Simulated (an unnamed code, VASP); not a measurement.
## One calculation of LiMo2, two programs

```
Li Mo
1.0
     4.97246    0.00000    0.00000
     0.00000    4.95886    0.00000
     0.00000    0.00000    4.80210
Li Mo
2 4
Direct
  0.00000 0.50000 0.00000
  0.50000 0.50000 0.00000
  0.75000 0.25617 0.48087
  0.75000 0.74383 0.48087
  0.25000 0.25617 0.51913
  0.25000 0.74383 0.51913
```

Alike in both runs: functional PBE; k mesh 4 × 4 × 4; occupations gaussian, width 0.1 eV; no spin polarisation.

The unnamed code relaxed the structure, and its values are those at the end. VASP's run is a single point on that final structure, the one shown.

|  | VASP | unnamed code |
| --- | --- | --- |
| version | VASP 6.6.1 | unnamed code |
| potentials or method | VASP PAW PBE potentials, release 64 (Li_sv, Mo_sv) | scalar-relativistic, plane waves, PAW |
| plane-wave cutoff (eV) | 520 | 420 |
| valence electrons in the cell | 62 | 62 |

VASP gave:

| Item | Value |
| --- | --- |
| gap on the k mesh at the Fermi level (eV) | none |
| rms of the force components (eV/Å) | 0.023 |

Which values does the unnamed code return?

gap on the k mesh at the Fermi level (eV): none; rms of the force components (eV/Å): 0.011.

A gap of «none» marks a metal or a gap that the smearing closes. With one functional, cell and mesh, what is left measures potentials, basis and numerics.

Noted on VASP's run: the cutoff is under 1.25 times that of the potentials, so the pressure is a little rough.

Cost of the runs:

|  | unnamed code | VASP |
| --- | --- | --- |
| wall time | 75 s | not given |
| run on | 1 thread | 1 core |
| processor | Arm Neoverse V1 | Intel Xeon 6975P-C (Granite Rapids) |
| launch command | `dft run input.yaml --threads 1 --pin off --max-ram 2560MiB --backend cpu --events-out ev --progress --plain --runs-dir out` | `mpirun -np 1 vasp_std > vasp.out` |

Each time is that of a single run on a shared host, so it is rough. The unnamed code's time covers its whole relaxation, of 11 steps. The unnamed code was a development build. These times show the scale of the cost.
